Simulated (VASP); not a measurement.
# C41O in VASP: further runs

Runs on C41O. Level: PBE+D3(BJ). Tasks: single point.

All numbers are computed with VASP 6.6.1; they aren't measurements. Logs are shortened: lines on timing, memory, paths and dates and some standing lists are left out, and cuts for length are marked.

**1. The cell of the first run**

The cell holds a slab with vacuum, 42 atoms: a = 7.295 Å, b = 8.539 Å, c = 23.581 Å, α = 90.00°, β = 90.00°, γ = 112.97°.

**2. Single point, PBE+D3(BJ)**

File INCAR:

```
PREC = Accurate ; ENCUT = 520
EDIFF = 1E-7 ; ISMEAR = 0
SIGMA = 0.05 ; LREAL = Auto
LASPH = T ; NELM = 80
ALGO = Normal ; ISIF = 2
LWAVE = F ; LCHARG = F
LDIPOL = T ; IDIPOL = 3
DIPOL = 0.5 0.5 0.285 ; GGA = PE
IVDW = 12 ; NBANDS = 112
LUSENCCL = F
```

File KPOINTS:

```
regular mesh
0
Gamma
  4 4 1
```

File POSCAR:

```
C41O
1.0
    7.2946484380      0.0000000000      0.0000000000
   -3.3317658956      7.8620301879      0.0000000000
    0.0000000000      0.0000000000     23.5809581711
C O
41 1
Direct
    0.2500899670      0.1666966556      0.1696283913
    0.2500899670      0.6666966556      0.1696283913
    0.7500899670      0.1666966556      0.1696283913
    0.7500899670      0.6666966556      0.1696283913
    0.2499100331      0.3333033444      0.1696283913
    0.2499100331      0.8333033444      0.1696283913
    0.7499100330      0.3333033444      0.1696283913
    0.7499100331      0.8333033444      0.1696283913
    0.2500899670      0.4166966557      0.2218942371
    0.2500899670      0.9166966557      0.2218942371
    0.7500899670      0.4166966557      0.2218942371
    0.7500899670      0.9166966557      0.2218942371
    0.2499100331      0.0833033444      0.2218942371
    0.2499100331      0.5833033444      0.2218942371
    0.7499100331      0.0833033444      0.2218942371
    0.7499100331      0.5833033444      0.2218942371
    0.2500106166      0.1676584830      0.2741412246
    0.2500106166      0.6676584830      0.2741412246
    0.7500106166      0.1676584830      0.2741412246
    0.7500106166      0.6676584830      0.2741412246
    0.2499893834      0.3323415170      0.2741412246
    0.2499893834      0.8323415170      0.2741412246
    0.7499893834      0.3323415170      0.2741412246
    0.7499893834      0.8323415170      0.2741412246
    0.2500643137      0.4183240206      0.3266192408
    0.2500643137      0.9183240206      0.3266192408
    0.7500643137      0.4183240206      0.3266192408
    0.7500643137      0.9183240206      0.3266192408
    0.2499356863      0.0816759794      0.3266192408
    0.2499356863      0.5816759794      0.3266192408
    0.7499356863      0.0816759794      0.3266192408
    0.7499356863      0.5816759794      0.3266192408
    0.2498811848      0.1772167637      0.3744953071
    0.2498811848      0.6772167637      0.3744953071
    0.7498811848      0.1772167637      0.3744953071
    0.7498811848      0.6772167637      0.3744953071
    0.2501188152      0.3227832363      0.3744953071
    0.2501188152      0.8227832363      0.3744953071
    0.7501188152      0.3227832363      0.3744953071
    0.7501188152      0.8227832363      0.3744953071
    0.3748811848      0.1772167637      0.5504847630
    0.3748811848      0.1772167637      0.5017166005
```

Potentials or basis: VASP PAW PBE potentials, release 64 (C, O).

Command:

```
$ cat potpaw_PBE.64/C/POTCAR potpaw_PBE.64/O/POTCAR > POTCAR
$ mpirun -np 1 vasp_std > vasp.out
```

OUTCAR:

```text
PREC = Accurate
   ENCUT = 520
   EDIFF = 1E-7
   ISMEAR = 0
   LREAL = Auto
   LASPH = T
   NELM = 80
   ISIF = 2
   GGA = PE
   IVDW = 12
 IVDW          = 12

 ion  position               nearest neighbor table
   1  0.250  0.167  0.170-  13 1.42   5 1.42
   2  0.250  0.667  0.170-  14 1.42   6 1.42
   3  0.750  0.167  0.170-  15 1.42   7 1.42
   4  0.750  0.667  0.170-  16 1.42   8 1.42
   5  0.250  0.333  0.170-   9 1.42   1 1.42
   6  0.250  0.833  0.170-  10 1.42   2 1.42
   7  0.750  0.333  0.170-  11 1.42   3 1.42
   8  0.750  0.833  0.170-  12 1.42   4 1.42
   9  0.250  0.417  0.222-   5 1.42  14 1.42  21 1.43
  10  0.250  0.917  0.222-   6 1.42  13 1.42  22 1.43
  11  0.750  0.417  0.222-   7 1.42  16 1.42  23 1.43
  12  0.750  0.917  0.222-   8 1.42  15 1.42  24 1.43
  13  0.250  0.083  0.222-   1 1.42  10 1.42  17 1.43
  14  0.250  0.583  0.222-   2 1.42   9 1.42  18 1.43
[... 16 lines left out ...]
  31  0.750  0.082  0.327-  35 1.39  28 1.40  19 1.44
  32  0.750  0.582  0.327-  36 1.39  27 1.40  20 1.44
  33  0.250  0.177  0.374-  37 1.24  29 1.39
  34  0.250  0.677  0.374-  38 1.24  30 1.39
  35  0.750  0.177  0.374-  39 1.24  31 1.39
  36  0.750  0.677  0.374-  40 1.24  32 1.39
  37  0.250  0.323  0.374-  33 1.24  25 1.39
  38  0.250  0.823  0.374-  34 1.24  26 1.39
  39  0.750  0.323  0.374-  35 1.24  27 1.39
  40  0.750  0.823  0.374-  36 1.24  28 1.39
  41  0.375  0.177  0.550-  42 1.15
  42  0.375  0.177  0.502-  41 1.15

  LATTYP: Found a simple monoclinic cell.
 ALAT       =     7.2946484380
 B/A-ratio  =     3.2326380595
 C/A-ratio  =     1.1705654015
 COS(beta)  =    -0.3901884672

  Lattice vectors:

 A1 = (   7.2946484380,   0.0000000000,   0.0000000000)
 A2 = (   0.0000000000,   0.0000000000, -23.5809581711)
 A3 = (  -3.3317658956,   7.8620301879,   0.0000000000)

Analysis of symmetry for initial positions (statically):
=====================================================================
 Subroutine PRICEL returns:
 Original cell was already a primitive cell.

 Routine SETGRP: Setting up the symmetry group for a
 simple monoclinic supercell.

 Subroutine GETGRP returns: Found  1 space group operations
 (whereof  1 operations were pure point group operations)
 out of a pool of  4 trial point group operations.

The static configuration has the point symmetry C_1 .
[... 184 lines left out ...]
   ISIF   =      2    stress and relaxation
   ISYM   =      2    0-nonsym 1-usesym 2-fastsym
   POTIM  = 0.5000    time-step for ionic-motion
   TEBEG  =    0.0;   TEEND  =   0.0 temperature during run
   PSTRESS=    0.0 pullay stress
   NELECT =     170.0000    total number of electrons
   NUPDOWN=      -1.0000    fix difference up-down
   EMIN   =  10.00;   EMAX   =-10.00  energy-range for DOS
   EFERMI =   0.00;   METHOD = LEGACY
   ISMEAR =     0;   SIGMA  =   0.05  broadening in eV -4-tet -1-fermi 0-gaus
   EFERMI_NEDOS =   21; number of points for ismear=-14 and -15
   IALGO  =     38    algorithm
   IMIX   =      4    mixing-type and parameters
     AMIX     =   0.40;   BMIX     =  1.00
     AMIX_MAG =   1.60;   BMIX_MAG =  1.00
  volume/ion in A,a.u.               =      32.20       217.29
  Fermi-wavevector in a.u.,A,eV,Ry     =   0.820083  1.549732  9.150402  0.672536
  Thomas-Fermi vector in A             =   1.931002
   LORBIT       =      0    0 simple, 1 ext, 2 COOP (PROOUT), +10 PAW based schemes
   GGA     = PE    functional components
   LHFCALC =     F    Hartree Fock is set to
   AEXX    =    0.0000 exact exchange contribution
   IVDW    =    12    specifies the selected vdW correction
   LEPSILON=     F    determine dielectric tensor
   LRPA    =     F    only Hartree local field effects (RPA)
 non-spin polarized calculation
 Gauss-broadening in eV      SIGMA  =   0.05
  energy-cutoff  :      520.00
  volume of cell :     1352.39
 maximum number of plane-waves:     36453
   NGX = 27   NGY = 31   NGZ = 87

 dipolmoment           0.000000      0.000000      0.122185 electrons x Angstroem

 number of electron     169.9999999 magnetization

 dipolmoment           0.000000      0.000000     -0.284549 electrons x Angstroem

 Free energy of the ion-electron system (eV)
  ---------------------------------------------------
  ext. energy  EPLUGINS =         0.00000000
  ---------------------------------------------------
  free energy    TOTEN  =      -344.83970872 eV

  energy without entropy =     -344.82367728  energy(sigma->0) =     -344.83169300

 E-fermi :  -3.2530     XC(G=0):  -3.7233

 val. band max:       -3.2567988353   @ k =   0.5000   0.2500   0.0000
 cond. band min:      -3.2474193901   @ k =  -0.2500   0.2500   0.0000
 fundamental gap:      0.0093794452
 Fermi energy:        -3.2529506601

 k-point     1 :       0.0000    0.0000    0.0000
  band No.  band energies     occupation
      1     -26.9320      2.00000
      2     -22.0184      2.00000
      3     -21.7387      2.00000
      4     -20.6451      2.00000
      5     -20.5203      2.00000
      6     -20.3844      2.00000
[... 989 lines left out ...]
     96      -0.3307      0.00000
     97      -0.3293      0.00000
 [bands above 97 left out]

------------------------ aborting loop because EDIFF is reached ----------------------------------------

 vacuum level on the upper side and lower side of the slab       (xc-potential included)        -0.445         0.434

 Edisp (eV)   -4.74827

 E8    (eV) :    -1.4122

  FORCE on cell =-STRESS in cart. coord.  units (eV):
  Direction    XX          YY          ZZ          XY          YZ          ZX
  --------------------------------------------------------------------------------------
  -------------------------------------------------------------------------------------
  Total       0.03194    -5.63779   -10.63643     2.35393    -0.03098     0.09288
  in kB       0.03784    -6.67912   -12.60103     2.78872    -0.03670     0.11004
  external pressure =       -6.41 kB  Pullay stress =        0.00 kB

 VOLUME and BASIS-vectors are now :
 -----------------------------------------------------------------------------
  energy-cutoff  :      520.00
  volume of cell :     1352.39
      direct lattice vectors                 reciprocal lattice vectors
     7.294648438  0.000000000  0.000000000     0.137086798  0.058094552 -0.000000000
    -3.331765896  7.862030188  0.000000000     0.000000000  0.127193610  0.000000000
     0.000000000  0.000000000 23.580958171     0.000000000 -0.000000000  0.042407098

 POSITION                                       TOTAL-FORCE (eV/Angst)
 -----------------------------------------------------------------------------------
      1.26892      1.31057      4.00000        -2.574886      6.080906      1.102566
     -0.39696      5.24159      4.00000        -2.577177      6.074501      1.103092
      4.91625      1.31057      4.00000        -2.575191      6.076723      1.103211
      3.25037      5.24159      4.00000        -2.575587      6.076618      1.103437
      0.71252      2.62044      4.00000         2.574916     -6.080904      1.102186
     -0.95337      6.55146      4.00000         2.577289     -6.074708      1.103511
[... 34 lines left out ...]
      2.14418      1.39328     12.98096        -0.010880     -0.001740     -0.732541
      2.14418      1.39328     11.83096         0.039858     -0.015207      0.785215
 -----------------------------------------------------------------------------------
    total drift:                               -0.007734     -0.001351     -0.082328

  FREE ENERGIE OF THE ION-ELECTRON SYSTEM (eV)
  ---------------------------------------------------
  free  energy   TOTEN  =      -349.5879760070 eV

  energy  without entropy=     -349.5719445684  energy(sigma->0) =     -349.57996029

 vacuum level on the upper side and lower side of the slab         2.351         3.253
```

Wall time 5.7 min (1 × NVIDIA H100 80GB with 1 thread of AMD EPYC 7R13 (Zen 3), shared host); peak memory 2.4 GiB.

What came out:

```yaml
Free_energy: -349.5880 eV
Largest_force: 6.695 eV/Å
Band_gap_on_the_k_mesh: 0.01 eV (least direct gap 0.03 eV)
Dispersion_energy_per_atom: -0.113 eV
```

Forces on the atoms (eV/Å):
```
C   -2.575  6.081  1.103
C   -2.577  6.075  1.103
C   -2.575  6.077  1.103
C   -2.576  6.077  1.103
C    2.575 -6.081  1.102
C    2.577 -6.075  1.104
C    2.575 -6.077  1.103
C    2.576 -6.076  1.103
C   -0.157  0.378 -1.156
C   -0.162  0.380 -1.157
C   -0.161  0.380 -1.156
C   -0.161  0.380 -1.157
C    0.161 -0.380 -1.155
C    0.162 -0.380 -1.158
C    0.161 -0.380 -1.156
C    0.161 -0.380 -1.157
C    0.003 -0.001  0.012
C    0.002 -0.003  0.017
C    0.002 -0.005  0.016
C    0.003 -0.004  0.017
C   -0.004  0.013  0.009
C   -0.001  0.003  0.016
C   -0.002  0.004  0.016
C   -0.002  0.005  0.017
C    0.009 -0.010 -0.010
C    0.000  0.022 -0.009
C    0.002  0.019 -0.006
C    0.002  0.021 -0.011
C    0.002 -0.019  0.020
C   -0.002 -0.023 -0.010
C   -0.002 -0.018 -0.008
C   -0.001 -0.021 -0.010
C   -0.012 -0.036 -0.048
C    0.033 -0.070  0.049
C    0.034 -0.078  0.051
C    0.035 -0.081  0.048
C   -0.033  0.073  0.056
C   -0.032  0.070  0.045
C   -0.034  0.077  0.048
C   -0.035  0.081  0.049
C   -0.011 -0.002 -0.733
O    0.040 -0.015  0.785
```

[end of part 1 of 2]
